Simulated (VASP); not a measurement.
# HCl: single point with PBE+D3(BJ)

Crystal: HCl.

```
H Cl
1.0
     0.00000    2.73750    2.73750
     2.79225    0.00000    2.73750
     2.79225    2.73750    0.00000
H Cl
1 1
Direct
  0.00000 0.00000 0.00000
  0.50000 0.50000 0.50000
```

This cell differs from its parent crystal: strain +0.0200 x Voigt [1, 0, 0, 0, 0, 0].

| Property | Result |
| --- | --- |
| Program | VASP 6.6.1 |
| Task | single point |
| Functional | PBE |
| Dispersion | D3(BJ) |
| Potentials or basis | VASP PAW PBE potentials, release 64 (H, Cl) |
| Cutoff | 520 eV |
| k mesh | 16 × 16 × 16 |
| Occupations | gaussian, width 0.15 eV |
| Spin | no spin polarisation |
| Dipole correction | no |
| Further INCAR settings | ALGO = Fast; EDIFF = 1e-07; NBANDS = 11 |

The pressure is -9.7 GPa, the band gap on the k mesh is zero (bands 4 and 5 overlap by 0.11 eV) and the dispersion energy per atom is -0.100 eV.

Stress tensor (GPa, compression positive):
```
 -8.73   0.00   0.00
  0.00 -10.17   0.00
  0.00   0.00 -10.17
```

Levels at points of the mesh, in eV from the Fermi level:
```tsv
k point	band 1	band 2	band 3	band 4	band 5	band 6	band 7	band 8	band 9
(0.00, 0.00, 0.00)	-13.13	-0.27	-0.15	-0.15	-0.12	11.31	12.52	12.66	12.66
(0.50, 0.00, 0.00)	-12.78	-2.96	-0.32	-0.30	2.09	8.06	11.16	11.31	14.28
(0.50, 0.50, 0.00)	-12.68	-1.76	-0.79	-0.70	-0.25	9.58	12.16	14.74	14.74
(0.00, 0.50, 0.50)	-12.71	-1.75	-0.71	-0.71	-0.23	9.65	11.94	14.79	15.01
```

Run time: 76 s on 1 thread of Intel(R) Xeon(R) 6975P-C (Granite Rapids), on a shared host, peak memory 0.27 GiB.

Caveat: the cell differs from its parent crystal (strain +0.0200 x Voigt [1, 0, 0, 0, 0, 0]); the cell stands under tension.
